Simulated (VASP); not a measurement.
# CuO2 (fluorite type) (Fm-3m) in VASP: further runs, part 3 of 3

VASP 6.6.1. The steps go on from the part before.

**5. Single point, r2SCAN**

This run uses another cell than the first one, of 9.22 Å³/atom.

File POSCAR:

```
CuO2
1.0
    0.0000000000      2.4005937145      2.4005937145
    2.4005937145      0.0000000000      2.4005937145
    2.4005937145      2.4005937145      0.0000000000
Cu O
1 2
Direct
    0.0000000000      0.0000000000      0.0000000000
    0.2500000000      0.2500000000      0.2500000000
    0.7500000000      0.7500000000      0.7500000000
```

File INCAR.step1:

```
SYSTEM = CuO2
ALGO     = Normal         ! electronic algorithm
EDIFF    = 1E-4           ! SCF threshold, eV
ENCUT    = 520            ! plane-wave cutoff, eV
GGA      = PE             ! functional
ISMEAR   = -1             ! smearing method
LASPH    = .True.         ! aspherical terms in the spheres
LCHARG   = .False.        ! write CHGCAR
LREAL    = .False.        ! projectors in reciprocal space
LWAVE    = .True.         ! write WAVECAR
NBANDS   = 18             ! bands
NELM     = 60             ! most SCF steps
PREC     = Accurate       ! precision mode
SIGMA    = 0.1            ! smearing width, eV
```

File INCAR.step2:

```
SYSTEM = CuO2
ALGO     = Normal         ! electronic algorithm
EDIFF    = 1E-7           ! SCF threshold, eV
ENCUT    = 520            ! plane-wave cutoff, eV
ISIF     = 2              ! what is computed and relaxed
ISMEAR   = -1             ! smearing method
ISTART   = 1            
LASPH    = .True.         ! aspherical terms in the spheres
LCHARG   = .False.        ! write CHGCAR
LMIXTAU  = .True.       
LREAL    = .False.        ! projectors in reciprocal space
LWAVE    = .False.        ! write WAVECAR
METAGGA  = R2SCAN         ! meta-GGA
NBANDS   = 18             ! bands
NELM     = 60             ! most SCF steps
PREC     = Accurate       ! precision mode
SIGMA    = 0.1            ! smearing width, eV
```

File KPOINTS:

```
k-points
0
Gamma
  12 12 12
  0 0 0
```

Potentials or basis: VASP PAW PBE potentials, release 64 (Cu, O).

The run is started by

```console
> cat potpaw_PBE.64/Cu/POTCAR potpaw_PBE.64/O/POTCAR > POTCAR
> cp INCAR.step1 INCAR
> mpirun -np 1 vasp_std > vasp.out
> cp INCAR.step2 INCAR
> mpirun -np 1 vasp_std > vasp.out
```

OUTCAR:

```text
SYSTEM = CuO2
   EDIFF = 1E-7
   ENCUT = 520
   ISIF = 2
   ISMEAR = -1
   ISTART = 1
   LASPH = .True.
   LREAL = .False.
   METAGGA = R2SCAN
   NELM = 60
   PREC = Accurate

 ion  position               nearest neighbor table
   1  0.000  0.000  0.000-   3 2.08   3 2.08   3 2.08   2 2.08   3 2.08   2 2.08   2 2.08   2 2.08

   2  0.250  0.250  0.250-   1 2.08   1 2.08   1 2.08   1 2.08
   3  0.750  0.750  0.750-   1 2.08   1 2.08   1 2.08   1 2.08

  LATTYP: Found a face centered cubic cell.
 ALAT       =     4.8011874290

  Lattice vectors:

 A1 = (   0.0000000000,   2.4005937145,   2.4005937145)
 A2 = (   2.4005937145,   0.0000000000,   2.4005937145)
 A3 = (   2.4005937145,   2.4005937145,   0.0000000000)

Analysis of symmetry for initial positions (statically):
=====================================================================
 Subroutine PRICEL returns:
 Original cell was already a primitive cell.

 Routine SETGRP: Setting up the symmetry group for a
 face centered cubic supercell.

 Subroutine GETGRP returns: Found 48 space group operations
 (whereof 48 operations were pure point group operations)
 out of a pool of 48 trial point group operations.

The static configuration has the point symmetry O_h .

Analysis of symmetry for dynamics (positions and initial velocities):
=====================================================================
 Subroutine PRICEL returns:
 Original cell was already a primitive cell.

 Routine SETGRP: Setting up the symmetry group for a
 face centered cubic supercell.

 Subroutine GETGRP returns: Found 48 space group operations
 (whereof 48 operations were pure point group operations)
 out of a pool of 48 trial point group operations.

The dynamic configuration has the point symmetry O_h .

 Subroutine INISYM returns: Found 48 space group operations
 (whereof 48 operations are pure point group operations),
 and found     1 'primitive' translations

----------------------------------------------------------------------------------------

                                     Primitive cell

  volume of cell :      27.6685

  direct lattice vectors                    reciprocal lattice vectors
     0.000000000  2.400593714  2.400593714    -0.208281808  0.208281808  0.208281808
     2.400593714  0.000000000  2.400593714     0.208281808 -0.208281808  0.208281808
     2.400593714  2.400593714  0.000000000     0.208281808  0.208281808 -0.208281808

  length of vectors
     3.394952189  3.394952189  3.394952189     0.360754674  0.360754674  0.360754674

  position of ions in fractional coordinates (direct lattice)
     0.000000000  0.000000000  0.000000000
     0.250000000  0.250000000  0.250000000
     0.750000000  0.750000000  0.750000000

  ion indices of the primitive-cell ions
   primitive index   ion index
                 1           1
                 2           2
                 3           3

----------------------------------------------------------------------------------------

 KPOINTS: k-points

Automatic generation of k-mesh.
 Grid dimensions read from file:
 generate k-points for:   12   12   12

 Generating k-lattice:

  Cartesian coordinates                     Fractional coordinates (reciprocal lattice)
    -0.017356817  0.017356817  0.017356817     0.083333333  0.000000000  0.000000000
     0.017356817 -0.017356817  0.017356817     0.000000000  0.083333333  0.000000000
     0.017356817  0.017356817 -0.017356817     0.000000000  0.000000000  0.083333333

  Length of vectors
     0.030062890  0.030062890  0.030062890

  Shift w.r.t. Gamma in fractional coordinates (k-lattice)
     0.000000000  0.000000000  0.000000000

 Subroutine IBZKPT returns following result:
 ===========================================

 Found     72 irreducible k-points:

 Following reciprocal coordinates:
            Coordinates               Weight
  0.000000  0.000000  0.000000      1.000000
  0.083333  0.000000  0.000000      8.000000
  0.166667  0.000000  0.000000      8.000000
  0.250000  0.000000  0.000000      8.000000
  0.333333  0.000000  0.000000      8.000000
  0.416667  0.000000  0.000000      8.000000
[... 16 lines left out ...]
  0.500000  0.166667  0.000000     24.000000
 -0.416667  0.166667  0.000000     24.000000
 [... further k-points ...]
   k-points           NKPTS =     72   k-points in BZ     NKDIM =     72   number of bands    NBANDS=     18
   number of dos      NEDOS =    301   number of ions     NIONS =      3
   total plane-waves  NPLWV =  21952
   dimension x,y,z NGX =    28 NGY =   28 NGZ =   28
   dimension x,y,z NGXF=    56 NGYF=   56 NGZF=   56
   ions per type =               1   2
   NGX,Y,Z   is equivalent  to a cutoff of  13.71, 13.71, 13.71 a.u.
   NGXF,Y,Z  is equivalent  to a cutoff of  27.42, 27.42, 27.42 a.u.
 SYSTEM =  CuO2
   PREC   = accura    normal or accurate (medium, high low for compatibility)
   ISTART =      1    job   : 0-new  1-cont  2-samecut
   ICHARG =      0    charge: 1-file 2-atom 10-const
   ISPIN  =      1    spin polarized calculation?
   LNONCOLLINEAR =      F non collinear calculations
   LSORBIT =      F    spin-orbit coupling
   LASPH  =      T    aspherical Exc in radial PAW
   ENCUT  =  520.0 eV  38.22 Ry    6.18 a.u.   6.31  6.31  6.31*2*pi/ulx,y,z
   NELM   =     60;   NELMIN=  2; NELMDL=  0     # of ELM steps
   EDIFF  = 0.1E-06   stopping-criterion for ELM
   LREAL  =      F    real-space projection
   EDIFFG = 0.1E-05   stopping-criterion for IOM
   NSW    =      0    number of steps for IOM
   IBRION =     -1    ionic relax: 0-MD 1-quasi-New 2-CG
   NFREE  =      0    steps in history (QN), initial steepest desc. (CG)
   ISIF   =      2    stress and relaxation
   ISYM   =      2    0-nonsym 1-usesym 2-fastsym
   POTIM  = 0.5000    time-step for ionic-motion
   TEBEG  =    0.0;   TEEND  =   0.0 temperature during run
   PSTRESS=    0.0 pullay stress
   NELECT =      23.0000    total number of electrons
   NUPDOWN=      -1.0000    fix difference up-down
   EMIN   =  10.00;   EMAX   =-10.00  energy-range for DOS
   EFERMI =   0.00;   METHOD = LEGACY
   ISMEAR =    -1;   SIGMA  =   0.10  broadening in eV -4-tet -1-fermi 0-gaus
   EFERMI_NEDOS =   21; number of points for ismear=-14 and -15
   IALGO  =     38    algorithm
   IMIX   =      4    mixing-type and parameters
     AMIX     =   0.40;   BMIX     =  1.00
     AMIX_MAG =   1.60;   BMIX_MAG =  1.00
  volume/ion in A,a.u.               =       9.22        62.24
  Fermi-wavevector in a.u.,A,eV,Ry     =   1.539296  2.908847 32.238078  2.369432
  Thomas-Fermi vector in A             =   2.645544
   LORBIT       =      0    0 simple, 1 ext, 2 COOP (PROOUT), +10 PAW based schemes
   METAGGA = R2SCAN    functional components
   LHFCALC =     F    Hartree Fock is set to
   AEXX    =    0.0000 exact exchange contribution
   IVDW    =     0    specifies the selected vdW correction
   LEPSILON=     F    determine dielectric tensor
   LRPA    =     F    only Hartree local field effects (RPA)
 non-spin polarized calculation
  energy-cutoff  :      520.00
  volume of cell :       27.67
 maximum number of plane-waves:       760
 NGX is ok and might be reduce to    28

 number of electron      22.9999999 magnetization

 Free energy of the ion-electron system (eV)
  ---------------------------------------------------
  ext. energy  EPLUGINS =         0.00000000
  ---------------------------------------------------
  free energy    TOTEN  =       -22.23617244 eV

  energy without entropy =      -22.03858817  energy(sigma->0) =      -22.13738030

 E-fermi :   4.1012     XC(G=0): -12.7371

 val. band max:        4.0994321755   @ k =   0.5000   0.4167   0.0000
 cond. band min:       4.1029659232   @ k =   0.4167   0.1667   0.0000
 fundamental gap:      0.0035337477
 Fermi energy:         4.1012309673

 k-point     1 :       0.0000    0.0000    0.0000
  band No.  band energies     occupation
      1     -16.8524      2.00000
      2     -12.8043      2.00000
      3      -1.9215      2.00000
      4      -1.9215      2.00000
      5      -1.9215      2.00000
      6       0.9994      2.00000
[... 10 lines left out ...]
     17      16.8703      0.00000
     18      23.2515      0.00000
[... 466 lines left out ...]
      2     -14.6799      2.00000
      3      -1.8079      2.00000
      4      -0.9404      2.00000
      5      -0.8947      2.00000
      6       0.3561      2.00000
[... 10 lines left out ...]
     17      21.2228      0.00000
     18      22.1306      0.00000

 [... further k-points ...]

------------------------ aborting loop because EDIFF is reached ----------------------------------------

  FORCE on cell =-STRESS in cart. coord.  units (eV):
  Direction    XX          YY          ZZ          XY          YZ          ZX
  --------------------------------------------------------------------------------------
  -------------------------------------------------------------------------------------
  Total       -0.4729066     -0.4729066     -0.4729066      0.0000000      0.0000000     -0.0000000
  in kB      -27.3841925    -27.3841925    -27.3841925      0.0000000      0.0000000     -0.0000000
  external PRESSURE =     -27.3841925 kB  Pullay stress =       0.0000000 kB

 VOLUME and BASIS-vectors are now :
 -----------------------------------------------------------------------------
  energy-cutoff  :      520.00
  volume of cell :       27.67
      direct lattice vectors                 reciprocal lattice vectors
     0.000000000  2.400593714  2.400593714    -0.208281808  0.208281808  0.208281808
     2.400593714  0.000000000  2.400593714     0.208281808 -0.208281808  0.208281808
     2.400593714  2.400593714  0.000000000     0.208281808  0.208281808 -0.208281808

 POSITION                                       TOTAL-FORCE (eV/Angst)
 -----------------------------------------------------------------------------------
      0.00000      0.00000      0.00000        -0.000000     -0.000000     -0.000000
      1.20030      1.20030      1.20030         0.000000      0.000000      0.000000
      3.60089      3.60089      3.60089        -0.000000     -0.000000     -0.000000
 -----------------------------------------------------------------------------------
    total drift:                               -0.000000     -0.000000      0.000000

  FREE ENERGIE OF THE ION-ELECTRON SYSTEM (eV)
  ---------------------------------------------------
  free  energy   TOTEN  =       -22.2361724362 eV

  energy  without entropy=      -22.0385881730  energy(sigma->0) =      -22.13738030
```

Wall time 1.7 min (1 thread of Intel Xeon 6975P-C (Granite Rapids), shared host); peak memory 0.18 GiB.

What came out:

| Property | Result |
| --- | --- |
| Free energy | -22.2362 eV |
| Pressure | -2.7 GPa |
| Band gap on the k mesh | zero (an odd number of electrons rules out a gap without spin polarisation) |

Levels at points of the mesh, in eV from the Fermi level:
```
           k point  band 7  band 8  band 9  band 10  band 11  band 12  band 13  band 14  band 15  band 16
(0.00, 0.00, 0.00)   -3.10   -1.08   -1.08    -1.08    -0.08    -0.08    -0.08     6.56    12.77    12.77
(0.50, 0.00, 0.00)   -3.01   -3.01   -2.99    -2.99    -2.25     0.04     0.04    10.78    11.54    16.79
(0.50, 0.50, 0.00)   -3.73   -2.94   -2.65    -2.37     0.05     0.69     0.69     9.34    13.13    13.54
```

Caveat: the PAW data sets were made with another functional, which shifts forces and pressure a little; an odd number of electrons without spin polarisation forces a metal; a magnetic or distorted state may lie lower; semilocal functionals often make such compounds metallic where correlation or magnetic order opens a gap, which also shifts bond lengths. With open d or f shells a metallic result of r2SCAN can be an artefact of self-interaction; +U or a hybrid may open a gap.

**6. Single point, r2SCAN**

This run uses another cell than the first one, of 9.51 Å³/atom.

File POSCAR:

```
CuO2
1.0
    0.0000000000      2.4248437772      2.4248437772
    2.4248437772      0.0000000000      2.4248437772
    2.4248437772      2.4248437772      0.0000000000
Cu O
1 2
Direct
    0.0000000000      0.0000000000      0.0000000000
    0.2500000000      0.2500000000      0.2500000000
    0.7500000000      0.7500000000      0.7500000000
```

File INCAR.step1:

```
ALGO = Normal
EDIFF = 1E-4
ENCUT = 520
GGA = PE
ISMEAR = -1
LASPH = T
LCHARG = F
LREAL = F
LWAVE = T
NBANDS = 18
NELM = 100
PREC = Accurate
SIGMA = 0.1
```

File INCAR.step2:

```
ALGO = Normal
EDIFF = 1E-6
ENCUT = 520
ISIF = 2
ISMEAR = -1
ISTART = 1
LASPH = T
LCHARG = F
LMIXTAU = T
LREAL = F
LWAVE = F
METAGGA = R2SCAN
NBANDS = 18
NELM = 100
PREC = Accurate
SIGMA = 0.1
```

File KPOINTS:

```
k-points
0
Gamma
  12 12 12
```

Potentials or basis: VASP PAW PBE potentials, release 64 (Cu, O).

The run is started by

```console
> cat potpaw_PBE.64/Cu/POTCAR potpaw_PBE.64/O/POTCAR > POTCAR
> cp INCAR.step1 INCAR
> mpirun -np 1 vasp_std > vasp.out
> cp INCAR.step2 INCAR
> mpirun -np 1 vasp_std > vasp.out
```

It took 87 s on 1 thread of Intel Xeon 6975P-C (Granite Rapids), shared host; peak memory 0.18 GiB.

It converged, with:

```
Free energy            : -22.2093 eV
Pressure               : -7.6 GPa
Band gap on the k mesh : zero (an odd number of electrons rules out a gap without spin polarisation)
```

Levels at points of the mesh, in eV from the Fermi level:
| k point | band 9 | band 10 | band 11 | band 12 | band 13 | band 14 |
| --- | --- | --- | --- | --- | --- | --- |
| (0.00, 0.00, 0.00) | -1.03 | -1.03 | -0.08 | -0.08 | -0.08 | 6.31 |
| (0.50, 0.00, 0.00) | -2.86 | -2.86 | -2.20 | 0.03 | 0.03 | 10.46 |
| (0.50, 0.50, 0.00) | -2.56 | -2.31 | 0.06 | 0.67 | 0.67 | 9.24 |

Caveat: the cell stands under tension; the PAW data sets were made with another functional, which shifts forces and pressure a little; an odd number of electrons without spin polarisation forces a metal; a magnetic or distorted state may lie lower; semilocal functionals often make such compounds metallic where correlation or magnetic order opens a gap, which also shifts bond lengths.

**7. The runs side by side**

```csv
cell,gap on the mesh (eV),pressure (GPa)
"a = 3.360 Å, angles 60.0°, 3 atoms",none,3.5
"a = 3.395 Å, angles 60.0°, 3 atoms",none,-2.7
"a = 3.429 Å, angles 60.0°, 3 atoms",none,-7.6
```

Alike in all rows: task single point; level r2SCAN; potentials or basis VASP PAW PBE potentials, release 64 (Cu, O); no spin polarisation; k mesh 12 × 12 × 12; cutoff (eV) 520; smearing fermi-dirac 0.1 eV.

Caveats: the PAW data sets were made with another functional, which shifts forces and pressure a little; an odd number of electrons without spin polarisation forces a metal; a magnetic or distorted state may lie lower; semilocal functionals often make such compounds metallic where correlation or magnetic order opens a gap, which also shifts bond lengths; the cell stands under pressure (at least some runs); the cell stands under tension (at least some runs).

Absolute energies hang on the potentials; compare differences alone.
